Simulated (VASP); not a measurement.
# PtSe2 in VASP: single point with r2SCAN

Aim: the single point of PtSe2 with r2SCAN.

Program: VASP 6.6.1. These are calculated values, not measurements. Logs are shortened: lines on timing, memory, paths and dates and some standing lists are left out, and cuts for length are marked.

## (1) The cell of the first run

The cell holds a slab with vacuum, 12 atoms: a = 3.754 Å, b = 3.754 Å, c = 60.061 Å, α = 90.00°, β = 90.00°, γ = 120.00°.

## (2) Single point, r2SCAN

The input, POSCAR:

```
PtSe2
1.0
    3.7540632127      0.0000000000      0.0000000000
   -1.8770316063      3.2511141096      0.0000000000
    0.0000000000      0.0000000000     60.0613416738
Se Pt
8 4
Direct
    0.6666666667      0.3333333333      0.3565263321
    0.3333333333      0.6666666667      0.3996315086
    0.6666666667      0.3333333333      0.4380673558
    0.3333333333      0.6666666667      0.4809991998
    0.6666666667      0.3333333333      0.5190008002
    0.3333333333      0.6666666667      0.5619326442
    0.6666666667      0.3333333333      0.6003684914
    0.3333333333      0.6666666667      0.6434736679
    0.0000000000      0.0000000000      0.3783553049
    0.0000000000      0.0000000000      0.4595325872
    0.0000000000      0.0000000000      0.5404674128
    0.0000000000      0.0000000000      0.6216446951
```

The input, INCAR.step1:

```
SYSTEM = PtSe2
  ALGO = Normal
  DIPOL = 0.5 0.5 0.500
  EDIFF = 1E-4
  ENCUT = 520
  GGA = PE
  IDIPOL = 3
  ISMEAR = 0
  KPAR = 4
  LASPH = .TRUE.
  LCHARG = .FALSE.
  LDIPOL = .TRUE.
  LREAL = .FALSE.
  LWAVE = .TRUE.
  NBANDS = 56
  NELM = 60
  PREC = Accurate
  SIGMA = 0.1
```

The input, INCAR.step2:

```
SYSTEM = PtSe2
  ALGO = Normal
  DIPOL = 0.5 0.5 0.500
  EDIFF = 1E-7
  ENCUT = 520
  IDIPOL = 3
  ISIF = 2
  ISMEAR = 0
  ISTART = 1
  KPAR = 4
  LASPH = .TRUE.
  LCHARG = .FALSE.
  LDIPOL = .TRUE.
  LMIXTAU = .TRUE.
  LREAL = .FALSE.
  LWAVE = .FALSE.
  METAGGA = R2SCAN
  NBANDS = 56
  NELM = 60
  PREC = Accurate
  SIGMA = 0.1
```

The input, KPOINTS:

```
k-points
0
G
  12 12 1
  0 0 0
```

Potentials or basis: VASP PAW PBE potentials, release 64 (Se, Pt).

Launch:

```sh
$ cat potpaw_PBE.64/Se/POTCAR potpaw_PBE.64/Pt/POTCAR > POTCAR
$ cp INCAR.step1 INCAR
$ mpirun -np 4 vasp_std > vasp.out
$ cp INCAR.step2 INCAR
$ mpirun -np 4 vasp_std > vasp.out
```

OUTCAR:

```text
SYSTEM = PtSe2
   EDIFF = 1E-7
   ENCUT = 520
   ISIF = 2
   ISMEAR = 0
   ISTART = 1
   LASPH = .TRUE.
   LREAL = .FALSE.
   METAGGA = R2SCAN
   NELM = 60
   PREC = Accurate

 ion  position               nearest neighbor table
   1  0.667  0.333  0.357-   9 2.53   9 2.53   9 2.53
   2  0.333  0.667  0.400-   9 2.52   9 2.52   9 2.52
   3  0.667  0.333  0.438-  10 2.52  10 2.52  10 2.52
   4  0.333  0.667  0.481-  10 2.52  10 2.52  10 2.52
   5  0.667  0.333  0.519-  11 2.52  11 2.52  11 2.52
   6  0.333  0.667  0.562-  11 2.52  11 2.52  11 2.52
   7  0.667  0.333  0.600-  12 2.52  12 2.52  12 2.52
   8  0.333  0.667  0.643-  12 2.53  12 2.53  12 2.53
   9  0.000  0.000  0.378-   2 2.52   2 2.52   2 2.52   1 2.53   1 2.53   1 2.53
  10  0.000  0.000  0.460-   3 2.52   3 2.52   3 2.52   4 2.52   4 2.52   4 2.52
  11  0.000  0.000  0.540-   6 2.52   6 2.52   6 2.52   5 2.52   5 2.52   5 2.52
  12  0.000  0.000  0.622-   7 2.52   7 2.52   7 2.52   8 2.53   8 2.53   8 2.53

  LATTYP: Found a hexagonal cell.
 ALAT       =     3.7540632127
 C/A-ratio  =    15.9990224647

  Lattice vectors:

 A1 = (   3.7540632127,   0.0000000000,   0.0000000000)
 A2 = (  -1.8770316063,   3.2511141096,   0.0000000000)
 A3 = (   0.0000000000,   0.0000000000,  60.0613416738)

Analysis of symmetry for initial positions (statically):
=====================================================================
 Subroutine PRICEL returns:
 Original cell was already a primitive cell.

 Routine SETGRP: Setting up the symmetry group for a
 hexagonal supercell.

 Subroutine GETGRP returns: Found 12 space group operations
 (whereof 12 operations were pure point group operations)
 out of a pool of 24 trial point group operations.

The static configuration has the point symmetry D_3d.

Analysis of symmetry for dynamics (positions and initial velocities):
=====================================================================
 Subroutine PRICEL returns:
 Original cell was already a primitive cell.

 Routine SETGRP: Setting up the symmetry group for a
 hexagonal supercell.

 Subroutine GETGRP returns: Found 12 space group operations
 (whereof 12 operations were pure point group operations)
 out of a pool of 24 trial point group operations.

The dynamic configuration has the point symmetry D_3d.

 Subroutine INISYM returns: Found 12 space group operations
 (whereof 12 operations are pure point group operations),
 and found     1 'primitive' translations

----------------------------------------------------------------------------------------

                                     Primitive cell

  volume of cell :     733.0419

  direct lattice vectors                    reciprocal lattice vectors
     3.754063213  0.000000000  0.000000000     0.266378040  0.153793433  0.000000000
    -1.877031606  3.251114110  0.000000000     0.000000000  0.307586866  0.000000000
     0.000000000  0.000000000 60.061341674     0.000000000  0.000000000  0.016649645

  length of vectors
     3.754063213  3.754063213 60.061341674     0.307586866  0.307586866  0.016649645

  position of ions in fractional coordinates (direct lattice)
     0.666666667  0.333333333  0.356526332
     0.333333333  0.666666667  0.399631509
     0.666666667  0.333333333  0.438067356
     0.333333333  0.666666667  0.480999200
     0.666666667  0.333333333  0.519000800
     0.333333333  0.666666667  0.561932644
     0.666666667  0.333333333  0.600368491
     0.333333333  0.666666667  0.643473668
     0.000000000  0.000000000  0.378355305
     0.000000000  0.000000000  0.459532587
     0.000000000  0.000000000  0.540467413
     0.000000000  0.000000000  0.621644695

  ion indices of the primitive-cell ions
   primitive index   ion index
                 1           1
                 2           2
                 3           3
                 4           4
                 5           5
                 6           6
                 7           7
                 8           8
                 9           9
                10          10
                11          11
                12          12

----------------------------------------------------------------------------------------

 KPOINTS: k-points

Automatic generation of k-mesh.
 Grid dimensions read from file:
 generate k-points for:   12   12    1

 Generating k-lattice:

  Cartesian coordinates                     Fractional coordinates (reciprocal lattice)
     0.022198170  0.012816119  0.000000000     0.083333333  0.000000000  0.000000000
     0.000000000  0.025632239  0.000000000     0.000000000  0.083333333  0.000000000
     0.000000000  0.000000000  0.016649645     0.000000000  0.000000000  1.000000000

  Length of vectors
     0.025632239  0.025632239  0.016649645

  Shift w.r.t. Gamma in fractional coordinates (k-lattice)
     0.000000000  0.000000000  0.000000000

 Subroutine IBZKPT returns following result:
 ===========================================

 Found     19 irreducible k-points:

 Following reciprocal coordinates:
            Coordinates               Weight
  0.000000  0.000000  0.000000      1.000000
  0.083333 -0.000000  0.000000      6.000000
  0.166667 -0.000000  0.000000      6.000000
  0.250000  0.000000  0.000000      6.000000
  0.333333  0.000000  0.000000      6.000000
  0.416667 -0.000000  0.000000      6.000000
[... 11 lines left out ...]
  0.333333  0.250000  0.000000     12.000000
  0.333333  0.333333  0.000000      2.000000
   k-points           NKPTS =     19   k-points in BZ     NKDIM =     19   number of bands    NBANDS=     56
   number of dos      NEDOS =    301   number of ions     NIONS =     12
   total plane-waves  NPLWV = 351232
   dimension x,y,z NGX =    28 NGY =   28 NGZ =  448
   dimension x,y,z NGXF=    56 NGYF=   56 NGZF=  896
   ions per type =               8   4
   NGX,Y,Z   is equivalent  to a cutoff of  12.40, 12.40, 12.40 a.u.
   NGXF,Y,Z  is equivalent  to a cutoff of  24.80, 24.80, 24.80 a.u.
 SYSTEM =  PtSe2
   PREC   = accura    normal or accurate (medium, high low for compatibility)
   ISTART =      1    job   : 0-new  1-cont  2-samecut
   ICHARG =      0    charge: 1-file 2-atom 10-const
   ISPIN  =      1    spin polarized calculation?
   LNONCOLLINEAR =      F non collinear calculations
   LSORBIT =      F    spin-orbit coupling
   LASPH  =      T    aspherical Exc in radial PAW
   ENCUT  =  520.0 eV  38.22 Ry    6.18 a.u.   6.98  6.98111.67*2*pi/ulx,y,z
   NELM   =     60;   NELMIN=  2; NELMDL=  0     # of ELM steps
   EDIFF  = 0.1E-06   stopping-criterion for ELM
   LREAL  =      F    real-space projection
   EDIFFG = 0.1E-05   stopping-criterion for IOM
   NSW    =      0    number of steps for IOM
   IBRION =     -1    ionic relax: 0-MD 1-quasi-New 2-CG
   NFREE  =      0    steps in history (QN), initial steepest desc. (CG)
   ISIF   =      2    stress and relaxation
   ISYM   =      2    0-nonsym 1-usesym 2-fastsym
   POTIM  = 0.5000    time-step for ionic-motion
   TEBEG  =    0.0;   TEEND  =   0.0 temperature during run
   PSTRESS=    0.0 pullay stress
   NELECT =      88.0000    total number of electrons
   NUPDOWN=      -1.0000    fix difference up-down
   EMIN   =  10.00;   EMAX   =-10.00  energy-range for DOS
   EFERMI =   0.00;   METHOD = LEGACY
   ISMEAR =     0;   SIGMA  =   0.10  broadening in eV -4-tet -1-fermi 0-gaus
   EFERMI_NEDOS =   21; number of points for ismear=-14 and -15
   IALGO  =     38    algorithm
   IMIX   =      4    mixing-type and parameters
     AMIX     =   0.40;   BMIX     =  1.00
     AMIX_MAG =   1.60;   BMIX_MAG =  1.00
  volume/ion in A,a.u.               =      61.09       412.23
  Fermi-wavevector in a.u.,A,eV,Ry     =   0.807593  1.526130  8.873817  0.652207
  Thomas-Fermi vector in A             =   1.916242
   LORBIT       =      0    0 simple, 1 ext, 2 COOP (PROOUT), +10 PAW based schemes
   METAGGA = R2SCAN    functional components
   LHFCALC =     F    Hartree Fock is set to
   AEXX    =    0.0000 exact exchange contribution
   IVDW    =     0    specifies the selected vdW correction
   LEPSILON=     F    determine dielectric tensor
   LRPA    =     F    only Hartree local field effects (RPA)
 non-spin polarized calculation
 Gauss-broadening in eV      SIGMA  =   0.10
  energy-cutoff  :      520.00
  volume of cell :      733.04
 maximum number of plane-waves:     19817
 NGX is ok and might be reduce to    28

 dipolmoment           0.000000      0.000000      0.000000 electrons x Angstroem

 number of electron      87.9999988 magnetization

 dipolmoment           0.000000      0.000000     -0.000000 electrons x Angstroem

 Free energy of the ion-electron system (eV)
  ---------------------------------------------------
  ext. energy  EPLUGINS =         0.00000000
  ---------------------------------------------------
  free energy    TOTEN  =      -325.63690055 eV

  energy without entropy =     -325.62670392  energy(sigma->0) =     -325.63180223

 E-fermi :  -1.1259     XC(G=0):  -3.8901

 val. band max:       -1.3244279804   @ k =   0.1667  -0.0000   0.0000
 cond. band min:      -1.1176568622   @ k =   0.0833  -0.0000   0.0000
 fundamental gap:      0.2067711183
 Fermi energy:        -1.1258552643

 k-point     1 :       0.0000    0.0000    0.0000
  band No.  band energies     occupation
      1     -17.4890      2.00000
      2     -17.2488      2.00000
      3     -16.9350      2.00000
      4     -16.6669      2.00000
      5     -15.7196      2.00000
      6     -15.2182      2.00000
[... 48 lines left out ...]
     55       3.2484      0.00000
     56       3.3007      0.00000

 k-point     2 :       0.0833   -0.0000    0.0000
  band No.  band energies     occupation
      1     -17.4111      2.00000
      2     -17.1737      2.00000
      3     -16.8630      2.00000
      4     -16.5934      2.00000
      5     -15.6997      2.00000
      6     -15.2139      2.00000
[... 48 lines left out ...]
     55       3.5256      0.00000
     56       3.6704      0.00000

 k-point     3 :       0.1667   -0.0000    0.0000
  band No.  band energies     occupation
      1     -17.1851      2.00000
      2     -16.9574      2.00000
      3     -16.6577      2.00000
      4     -16.3843      2.00000
      5     -15.6431      2.00000
      6     -15.2037      2.00000
[... 877 lines left out ...]
 k-point    18 :       0.3333    0.2500    0.0000
  band No.  band energies     occupation
      1     -15.6150      2.00000
      2     -15.5586      2.00000
      3     -15.5280      2.00000
      4     -15.3550      2.00000
      5     -15.3224      2.00000
      6     -15.3074      2.00000
[... 48 lines left out ...]
     55       4.4960      0.00000
     56       4.9782      0.00000

 k-point    19 :       0.3333    0.3333    0.0000
  band No.  band energies     occupation
      1     -15.4413      2.00000
      2     -15.4413      2.00000
      3     -15.4121      2.00000
      4     -15.4121      2.00000
      5     -15.3959      2.00000
      6     -15.3959      2.00000
[... 48 lines left out ...]
     55       4.6507      0.00000
     56       5.3888      0.00000

------------------------ aborting loop because EDIFF is reached ----------------------------------------

 vacuum level on the upper side and lower side of the slab       (xc-potential included)        -0.011        -0.011

  FORCE on cell =-STRESS in cart. coord.  units (eV):
  Direction    XX          YY          ZZ          XY          YZ          ZX
  --------------------------------------------------------------------------------------
  -------------------------------------------------------------------------------------
  Total        0.8161311      0.8161311      2.8489488      0.0000000      0.0000000      0.0000000
  in kB        1.7837817      1.7837817      6.2268212      0.0000000      0.0000000      0.0000000
  external PRESSURE =       3.2647948 kB  Pullay stress =       0.0000000 kB

 VOLUME and BASIS-vectors are now :
 -----------------------------------------------------------------------------
  energy-cutoff  :      520.00
  volume of cell :      733.04
      direct lattice vectors                 reciprocal lattice vectors
     3.754063213  0.000000000  0.000000000     0.266378040  0.153793433  0.000000000
    -1.877031606  3.251114110  0.000000000     0.000000000  0.307586866  0.000000000
     0.000000000  0.000000000 60.061341674     0.000000000  0.000000000  0.016649645

 POSITION                                       TOTAL-FORCE (eV/Angst)
 -----------------------------------------------------------------------------------
      1.87703      1.08370     21.41345        -0.000000     -0.000000      0.045213
     -0.00000      2.16741     24.00240        -0.000000      0.000000     -0.278313
      1.87703      1.08370     26.31091         0.000000      0.000000      0.230852
     -0.00000      2.16741     28.88946        -0.000000     -0.000000     -0.246405
      1.87703      1.08370     31.17188         0.000000      0.000000      0.246405
     -0.00000      2.16741     33.75043        -0.000000      0.000000     -0.230852
      1.87703      1.08370     36.05894        -0.000000     -0.000000      0.278313
     -0.00000      2.16741     38.64789         0.000000      0.000000     -0.045213
      0.00000      0.00000     22.72453         0.000000     -0.000000     -0.100634
      0.00000      0.00000     27.60014        -0.000000     -0.000000     -0.002286
      0.00000      0.00000     32.46120        -0.000000      0.000000      0.002286
      0.00000      0.00000     37.33681        -0.000000      0.000000      0.100634
 -----------------------------------------------------------------------------------
    total drift:                                0.000000     -0.000000     -0.000000

  FREE ENERGIE OF THE ION-ELECTRON SYSTEM (eV)
  ---------------------------------------------------
  free  energy   TOTEN  =      -325.6369005478 eV

  energy  without entropy=     -325.6267039176  energy(sigma->0) =     -325.63180223

 vacuum level on the upper side and lower side of the slab         3.714         3.714
```

Run time: 69 min. Hardware: 4 MPI ranks of Oxide Virtual Turin-like, shared host; peak memory 1.2 GiB.

Results:

- Free energy: -325.6369 eV
- Largest force: 0.278 eV/Å
- Band gap on the k mesh: zero (bands 44 and 45 overlap by 0.15 eV)

Forces in eV/Å, atoms in the order of the input:
```
Se   0.000  0.000  0.045
Se   0.000  0.000 -0.278
Se   0.000  0.000  0.231
Se   0.000  0.000 -0.246
Se   0.000  0.000  0.246
Se   0.000  0.000 -0.231
Se   0.000  0.000  0.278
Se   0.000  0.000 -0.045
Pt   0.000  0.000 -0.101
Pt   0.000  0.000 -0.002
Pt   0.000  0.000  0.002
Pt   0.000  0.000  0.101
```

Caveat: the PAW data sets were made with another functional, which shifts forces and pressure a little; spin-orbit coupling is left out, which moves the levels of the heavy elements.

The gap in the log of VASP goes by the Fermi energy; the results here count the filled bands.